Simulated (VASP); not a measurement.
# Ni (Fm-3m) in VASP: a series of runs

The runs below take Ni through single point, with PBE.

Everything below comes from runs of VASP 6.6.1. Logs are shortened: lines on timing, memory, paths and dates and some standing lists are left out, and cuts for length are marked.

## (1) The cell of the first run

The structure is cubic, space group Fm-3m (No. 225). Conventional cell: a = 3.536 Å, b = 3.536 Å, c = 3.536 Å, α = 90.00°, β = 90.00°, γ = 90.00°. Within 3.3 Å of Ni (site symmetry m-3m) lie 12 Ni at 2.50 Å.

## (2) Single point, PBE

INCAR

```
SYSTEM = Ni
PREC = Accurate
ENCUT = 600
EDIFF = 1E-6
ISMEAR = -1
SIGMA = 0.05
LREAL = .False.
LASPH = .True.
NELM = 120
ALGO = Normal
ISIF = 2
LWAVE = .False.
LCHARG = .False.
GGA = PE
NBANDS = 11
GGA_COMPAT = .False.
```

KPOINTS

```
regular mesh
0
Gamma
  15 15 15
  0 0 0
```

POSCAR

```
Ni
1.0
    0.0000000000      1.7680000000      1.7680000000
    1.7680000000      0.0000000000      1.7680000000
    1.7680000000      1.7680000000      0.0000000000
Ni
1
Direct
    0.0000000000      0.0000000000      0.0000000000
```

Potentials or basis: VASP PAW PBE potentials, release 64 (Ni).

Started as:

```bash
$ cat potpaw_PBE.64/Ni/POTCAR > POTCAR
$ mpirun -np 1 vasp_std > vasp.out
```

OUTCAR:

```text
SYSTEM = Ni
   PREC = Accurate
   ENCUT = 600
   EDIFF = 1E-6
   ISMEAR = -1
   LREAL = .False.
   LASPH = .True.
   NELM = 120
   ISIF = 2
   GGA = PE

 ion  position               nearest neighbor table
   1  0.000  0.000  0.000-

  LATTYP: Found a face centered cubic cell.
 ALAT       =     3.5360000000

  Lattice vectors:

 A1 = (   0.0000000000,   1.7680000000,   1.7680000000)
 A2 = (   1.7680000000,   0.0000000000,   1.7680000000)
 A3 = (   1.7680000000,   1.7680000000,   0.0000000000)

Analysis of symmetry for initial positions (statically):
=====================================================================
 Subroutine PRICEL returns:
 Original cell was already a primitive cell.

 Routine SETGRP: Setting up the symmetry group for a
 face centered cubic supercell.

 Subroutine GETGRP returns: Found 48 space group operations
 (whereof 48 operations were pure point group operations)
 out of a pool of 48 trial point group operations.

The static configuration has the point symmetry O_h .

Analysis of symmetry for dynamics (positions and initial velocities):
=====================================================================
 Subroutine PRICEL returns:
 Original cell was already a primitive cell.

 Routine SETGRP: Setting up the symmetry group for a
 face centered cubic supercell.

 Subroutine GETGRP returns: Found 48 space group operations
 (whereof 48 operations were pure point group operations)
 out of a pool of 48 trial point group operations.

The dynamic configuration has the point symmetry O_h .

 Subroutine INISYM returns: Found 48 space group operations
 (whereof 48 operations are pure point group operations),
 and found     1 'primitive' translations

----------------------------------------------------------------------------------------

                                     Primitive cell

  volume of cell :      11.0529

  direct lattice vectors                    reciprocal lattice vectors
     0.000000000  1.768000000  1.768000000    -0.282805430  0.282805430  0.282805430
     1.768000000  0.000000000  1.768000000     0.282805430 -0.282805430  0.282805430
     1.768000000  1.768000000  0.000000000     0.282805430  0.282805430 -0.282805430

  length of vectors
     2.500329578  2.500329578  2.500329578     0.489833373  0.489833373  0.489833373

  position of ions in fractional coordinates (direct lattice)
     0.000000000  0.000000000  0.000000000

  ion indices of the primitive-cell ions
   primitive index   ion index
[... 73 lines left out ...]
   EDIFF  = 0.1E-05   stopping-criterion for ELM
   LREAL  =      F    real-space projection
   EDIFFG = 0.1E-04   stopping-criterion for IOM
   NSW    =      0    number of steps for IOM
   IBRION =     -1    ionic relax: 0-MD 1-quasi-New 2-CG
   NFREE  =      0    steps in history (QN), initial steepest desc. (CG)
   ISIF   =      2    stress and relaxation
   ISYM   =      2    0-nonsym 1-usesym 2-fastsym
   POTIM  = 0.5000    time-step for ionic-motion
   TEBEG  =    0.0;   TEEND  =   0.0 temperature during run
   PSTRESS=    0.0 pullay stress
   NELECT =      10.0000    total number of electrons
   NUPDOWN=      -1.0000    fix difference up-down
   EMIN   =  10.00;   EMAX   =-10.00  energy-range for DOS
   EFERMI =   0.00;   METHOD = LEGACY
   ISMEAR =    -1;   SIGMA  =   0.05  broadening in eV -4-tet -1-fermi 0-gaus
   EFERMI_NEDOS =   21; number of points for ismear=-14 and -15
   IALGO  =     38    algorithm
   IMIX   =      4    mixing-type and parameters
     AMIX     =   0.40;   BMIX     =  1.00
     AMIX_MAG =   1.60;   BMIX_MAG =  1.00
  volume/ion in A,a.u.               =      11.05        74.59
  Fermi-wavevector in a.u.,A,eV,Ry     =   1.583371  2.992137 34.110655  2.507062
  Thomas-Fermi vector in A             =   2.683151
   LORBIT       =      0    0 simple, 1 ext, 2 COOP (PROOUT), +10 PAW based schemes
   GGA     = PE    functional components
   LHFCALC =     F    Hartree Fock is set to
   AEXX    =    0.0000 exact exchange contribution
   IVDW    =     0    specifies the selected vdW correction
   LEPSILON=     F    determine dielectric tensor
   LRPA    =     F    only Hartree local field effects (RPA)
 non-spin polarized calculation
  energy-cutoff  :      600.00
  volume of cell :       11.05
 maximum number of plane-waves:       378
   NGX =  9   NGY =  9   NGZ =  9

 number of electron      10.0000010 magnetization

 Free energy of the ion-electron system (eV)
  ---------------------------------------------------
  ext. energy  EPLUGINS =         0.00000000
  ---------------------------------------------------
  free energy    TOTEN  =        -5.42721801 eV

  energy without entropy =       -5.39936680  energy(sigma->0) =       -5.41329240

 E-fermi :   8.9646     XC(G=0): -13.1605

 val. band max:        8.9510324829   @ k =   0.4000   0.0667   0.0000
 cond. band min:       8.9653883056   @ k =  -0.4000   0.4000   0.0000
 fundamental gap:      0.0143558226
 Fermi energy:         8.9646254013

 k-point     1 :       0.0000    0.0000    0.0000
  band No.  band energies     occupation
      1       0.2358      2.00000
      2       7.1602      2.00000
      3       7.1602      2.00000
      4       7.1602      2.00000
      5       8.2309      2.00000
      6       8.2309      2.00000
      7      32.6602      0.00000
      8      36.4732      0.00000
      9      36.4732      0.00000
     10      36.4732      0.00000
     11      39.4250      0.00000
[... 309 lines left out ...]
 k-point    24 :       0.2000    0.1333    0.0000
  band No.  band energies     occupation
      1       1.7236      2.00000
      2       6.6849      2.00000
      3       7.5002      2.00000
      4       7.5362      2.00000
      5       7.8926      2.00000
      6       8.4072      1.99997
      7      28.6887      0.00000
      8      31.2223      0.00000
      9      31.6705      0.00000
     10      33.9274      0.00000
     11      38.2669      0.00000

 [... further k-points ...]
[... 5 lines left out ...]
  --------------------------------------------------------------------------------------
  -------------------------------------------------------------------------------------
  Total       -0.2773580     -0.2773580     -0.2773580      0.0000000      0.0000000      0.0000000
  in kB      -40.2044916    -40.2044916    -40.2044916      0.0000000      0.0000000      0.0000000
  external PRESSURE =     -40.2044916 kB  Pullay stress =       0.0000000 kB

 VOLUME and BASIS-vectors are now :
 -----------------------------------------------------------------------------
  energy-cutoff  :      600.00
  volume of cell :       11.05
      direct lattice vectors                 reciprocal lattice vectors
     0.000000000  1.768000000  1.768000000    -0.282805430  0.282805430  0.282805430
     1.768000000  0.000000000  1.768000000     0.282805430 -0.282805430  0.282805430
     1.768000000  1.768000000  0.000000000     0.282805430  0.282805430 -0.282805430

 POSITION                                       TOTAL-FORCE (eV/Angst)
 -----------------------------------------------------------------------------------
      0.00000      0.00000      0.00000        -0.000000      0.000000     -0.000000
 -----------------------------------------------------------------------------------
    total drift:                                0.000000      0.000000      0.000000

  FREE ENERGIE OF THE ION-ELECTRON SYSTEM (eV)
  ---------------------------------------------------
  free  energy   TOTEN  =        -5.4272180116 eV

  energy  without entropy=       -5.3993667962  energy(sigma->0) =       -5.41329240
```

Wall time 13 s (1 thread of Intel Xeon Platinum 8259CL at 2.50GHz (Skylake/Cascade Lake), shared host); peak memory 0.13 GiB.

Results:

| Quantity | Value |
| --- | --- |
| Free energy | -5.4272 eV |
| Pressure | -4.0 GPa |
| Band gap on the k mesh | zero (bands 5 and 6 overlap by 0.92 eV) |

Levels at points of the mesh, in eV from the Fermi level:
```tsv
k point	band 2	band 3	band 4	band 5	band 6	band 7	band 8	band 9
(0.00, 0.00, 0.00)	-1.80	-1.80	-1.80	-0.73	-0.73	23.70	27.51	27.51
```

Caveat: the cell stands under tension; the run has no spin polarisation.

## (3) Single point, PBE

INCAR

```
PREC     = Accurate       # precision mode
ENCUT    = 600            # plane-wave cutoff, eV
EDIFF    = 1E-6           # SCF threshold, eV
ISMEAR   = -1             # smearing method
SIGMA    = 0.05           # smearing width, eV
LREAL    = False          # projectors in reciprocal space
LASPH    = True           # aspherical terms in the spheres
NELM     = 120            # most SCF steps
ALGO     = Normal         # electronic algorithm
ISIF     = 2              # what is computed and relaxed
LWAVE    = False          # write WAVECAR
LCHARG   = False          # write CHGCAR
GGA      = PE             # functional
NBANDS   = 11             # bands
GGA_COMPAT= False
```

KPOINTS

```
Automatic mesh
0
Gamma
  15 15 15
```

POSCAR is that of step 2.

Potentials or basis: VASP PAW PBE potentials, release 64 (Ni).

Started as:

```bash
$ cat potpaw_PBE.64/Ni/POTCAR > POTCAR
$ mpirun -np 1 vasp_std > vasp.out
```

Run time: 12 s. Hardware: 1 thread of Intel Xeon Platinum 8259CL at 2.50GHz (Skylake/Cascade Lake), shared host; peak memory 0.13 GiB.

The run converged. Its results:

* Free energy: -5.4272 eV
* Pressure: -4.0 GPa
* Band gap on the k mesh: zero (bands 5 and 6 overlap by 0.92 eV)

Levels at points of the mesh, in eV from the Fermi level:
| k point | band 3 | band 4 | band 5 | band 6 | band 7 | band 8 |
| --- | --- | --- | --- | --- | --- | --- |
| (0.00, 0.00, 0.00) | -1.80 | -1.80 | -0.73 | -0.73 | 23.70 | 27.51 |

Caveat: the cell stands under tension; the run has no spin polarisation.

## (4) Single point, PBE

INCAR

```
PREC = Accurate
ENCUT = 600
EDIFF = 1E-6
ISMEAR = -5
SIGMA = 0.1
LREAL = F
LASPH = T
NELM = 120
ALGO = Normal
ISIF = 2
LWAVE = F
LCHARG = T
GGA = PE
LELF = T
LVHAR = T
NBANDS = 11
GGA_COMPAT = F
```

KPOINTS

```
regular mesh
0
Gamma
  15 15 15
```

POSCAR is that of step 3.

Potentials or basis: VASP PAW PBE potentials, release 64 (Ni).

Started as:

```bash
$ cat potpaw_PBE.64/Ni/POTCAR > POTCAR
$ mpirun -np 1 vasp_std > vasp.out
```

OUTCAR:

```text
PREC = Accurate
   ENCUT = 600
   EDIFF = 1E-6
   ISMEAR = -5
   LREAL = F
   LASPH = T
   NELM = 120
   ISIF = 2
   GGA = PE

 ion  position               nearest neighbor table
   1  0.000  0.000  0.000-

  LATTYP: Found a face centered cubic cell.
 ALAT       =     3.5360000000

  Lattice vectors:

 A1 = (   0.0000000000,   1.7680000000,   1.7680000000)
 A2 = (   1.7680000000,   0.0000000000,   1.7680000000)
 A3 = (   1.7680000000,   1.7680000000,   0.0000000000)

Analysis of symmetry for initial positions (statically):
=====================================================================
 Subroutine PRICEL returns:
 Original cell was already a primitive cell.

 Routine SETGRP: Setting up the symmetry group for a
 face centered cubic supercell.

 Subroutine GETGRP returns: Found 48 space group operations
 (whereof 48 operations were pure point group operations)
 out of a pool of 48 trial point group operations.

The static configuration has the point symmetry O_h .

Analysis of symmetry for dynamics (positions and initial velocities):
=====================================================================
 Subroutine PRICEL returns:
 Original cell was already a primitive cell.

 Routine SETGRP: Setting up the symmetry group for a
 face centered cubic supercell.

 Subroutine GETGRP returns: Found 48 space group operations
 (whereof 48 operations were pure point group operations)
 out of a pool of 48 trial point group operations.

The dynamic configuration has the point symmetry O_h .

 Subroutine INISYM returns: Found 48 space group operations
 (whereof 48 operations are pure point group operations),
 and found     1 'primitive' translations

----------------------------------------------------------------------------------------

                                     Primitive cell

  volume of cell :      11.0529

[... 108 lines left out ...]
     AMIX_MAG =   1.60;   BMIX_MAG =  1.00
  volume/ion in A,a.u.               =      11.05        74.59
  Fermi-wavevector in a.u.,A,eV,Ry     =   1.583371  2.992137 34.110655  2.507062
  Thomas-Fermi vector in A             =   2.683151
   LORBIT       =      0    0 simple, 1 ext, 2 COOP (PROOUT), +10 PAW based schemes
   GGA     = PE    functional components
   LHFCALC =     F    Hartree Fock is set to
   AEXX    =    0.0000 exact exchange contribution
   IVDW    =     0    specifies the selected vdW correction
   LEPSILON=     F    determine dielectric tensor
   LRPA    =     F    only Hartree local field effects (RPA)
 non-spin polarized calculation
 Fermi weights with tetrahedron method with Bloechl corrections
  energy-cutoff  :      600.00
  volume of cell :       11.05
 maximum number of plane-waves:       378
   NGX =  9   NGY =  9   NGZ =  9

 number of electron      10.0000010 magnetization

 Free energy of the ion-electron system (eV)
  ---------------------------------------------------
  ext. energy  EPLUGINS =         0.00000000
  ---------------------------------------------------
  free energy    TOTEN  =        -5.40922204 eV

  energy without entropy =       -5.40922204  energy(sigma->0) =       -5.40922204

 E-fermi :   8.9457     XC(G=0): -13.1601

 val. band max:        8.9704272341   @ k =   0.4667   0.1333   0.0000
 cond. band min:       8.9363184096   @ k =   0.4667   0.0000   0.0000
 fundamental gap:     -0.0341088245
 Fermi energy:         8.9456711604

 k-point     1 :       0.0000    0.0000    0.0000
  band No.  band energies     occupation
      1       0.2358      2.00000
      2       7.1614      2.00000
      3       7.1614      2.00000
      4       7.1614      2.00000
      5       8.2337      2.00000
      6       8.2337      2.00000
      7      32.6591      0.00000
      8      36.4735      0.00000
      9      36.4735      0.00000
     10      36.4735      0.00000
     11      39.4251      0.00000
[... 309 lines left out ...]
 k-point    24 :       0.2000    0.1333    0.0000
  band No.  band energies     occupation
      1       1.7236      2.00000
      2       6.6861      2.00000
      3       7.5017      2.00000
      4       7.5375      2.00000
      5       7.8951      2.00000
      6       8.4100      2.00000
      7      28.6888      0.00000
      8      31.2226      0.00000
      9      31.6705      0.00000
     10      33.9278      0.00000
     11      38.2672      0.00000

 [... further k-points ...]
[... 5 lines left out ...]
  --------------------------------------------------------------------------------------
  -------------------------------------------------------------------------------------
  Total       -0.2908745     -0.2908745     -0.2908745     -0.0000000      0.0000000      0.0000000
  in kB      -42.1637704    -42.1637704    -42.1637704     -0.0000000      0.0000000      0.0000000
  external PRESSURE =     -42.1637704 kB  Pullay stress =       0.0000000 kB

 VOLUME and BASIS-vectors are now :
 -----------------------------------------------------------------------------
  energy-cutoff  :      600.00
  volume of cell :       11.05
      direct lattice vectors                 reciprocal lattice vectors
     0.000000000  1.768000000  1.768000000    -0.282805430  0.282805430  0.282805430
     1.768000000  0.000000000  1.768000000     0.282805430 -0.282805430  0.282805430
     1.768000000  1.768000000  0.000000000     0.282805430  0.282805430 -0.282805430

 POSITION                                       TOTAL-FORCE (eV/Angst)
 -----------------------------------------------------------------------------------
      0.00000      0.00000      0.00000         0.000000      0.000000      0.000000
 -----------------------------------------------------------------------------------
    total drift:                                0.000000      0.000000      0.000000

  FREE ENERGIE OF THE ION-ELECTRON SYSTEM (eV)
  ---------------------------------------------------
  free  energy   TOTEN  =        -5.4092220390 eV

  energy  without entropy=       -5.4092220390  energy(sigma->0) =       -5.40922204
```

OSZICAR:

```text
N       E                     dE             d eps       ncg     rms          rms(c)
DAV:   1     0.308084112224E+02    0.30808E+02   -0.53885E+03  2712   0.139E+03
DAV:   2    -0.540345181889E+01   -0.36212E+02   -0.34656E+02  2721   0.181E+02
DAV:   3    -0.644372550958E+01   -0.10403E+01   -0.10323E+01  2959   0.351E+01
DAV:   4    -0.645309882095E+01   -0.93733E-02   -0.93732E-02  2958   0.301E+00
DAV:   5    -0.645332229356E+01   -0.22347E-03   -0.22395E-03  2981   0.442E-01    0.955E+00
DAV:   6    -0.578887221886E+01    0.66445E+00   -0.15946E+01  3171   0.553E+01    0.602E+00
DAV:   7    -0.542710251536E+01    0.36177E+00   -0.29620E+00  3144   0.220E+01    0.162E+00
DAV:   8    -0.541119519287E+01    0.15907E-01   -0.23136E-02  3706   0.148E+00    0.473E-01
DAV:   9    -0.540921071135E+01    0.19845E-02   -0.28451E-03  3945   0.389E-01    0.802E-02
DAV:  10    -0.540922395976E+01   -0.13248E-04   -0.19525E-05  2789   0.514E-02    0.353E-02
DAV:  11    -0.540922187062E+01    0.20891E-05   -0.59472E-07  2177   0.108E-02    0.267E-03
DAV:  12    -0.540922203901E+01   -0.16839E-06   -0.65223E-08  1458   0.249E-03
   1 F= -.54092220E+01 E0= -.54092220E+01  d E =0.000000E+00
```

stdout:

```text
POSCAR found type information on POSCAR Ni
 POSCAR found :  1 types and       1 ions
 scaLAPACK will be used
 LDA part: xc-table for (Slater+PW92), standard interpolation
 POSCAR, INCAR and KPOINTS ok, starting setup
 FFT: planning ... GRIDC
 FFT: planning ... GRID_SOFT
 FFT: planning ... GRID
 WAVECAR not read
 entering main loop
 -----------------------------------------------------------------------------
|                                                                             |
|           W    W    AA    RRRRR   N    N  II  N    N   GGGG   !!!           |
|           W    W   A  A   R    R  NN   N  II  NN   N  G    G  !!!           |
|           W    W  A    A  R    R  N N  N  II  N N  N  G       !!!           |
|           W WW W  AAAAAA  RRRRR   N  N N  II  N  N N  G  GGG   !            |
|           WW  WW  A    A  R   R   N   NN  II  N   NN  G    G                |
|           W    W  A    A  R    R  N    N  II  N    N   GGGG   !!!           |
|                                                                             |
|     Tetrahedron method does not include variations of the Fermi             |
|     occupations, so forces and stress will be inaccurate. We suggest        |
|     using a different smearing scheme ISMEAR = 1 or 2 for metals in         |
|     relaxations.                                                            |
|                                                                             |
 -----------------------------------------------------------------------------
```

It took 17 s on 1 thread of Intel Xeon Platinum 8259CL at 2.50GHz (Skylake/Cascade Lake), shared host; peak memory 0.14 GiB.

What came out:

```yaml
Free_energy: -5.4092 eV
Pressure: -4.2 GPa
Band_gap_on_the_k_mesh: zero (bands 5 and 6 overlap by 0.92 eV)
```

Caveat: the cell stands under tension; the run has no spin polarisation; tetrahedron occupations give inexact forces and stress in metals.
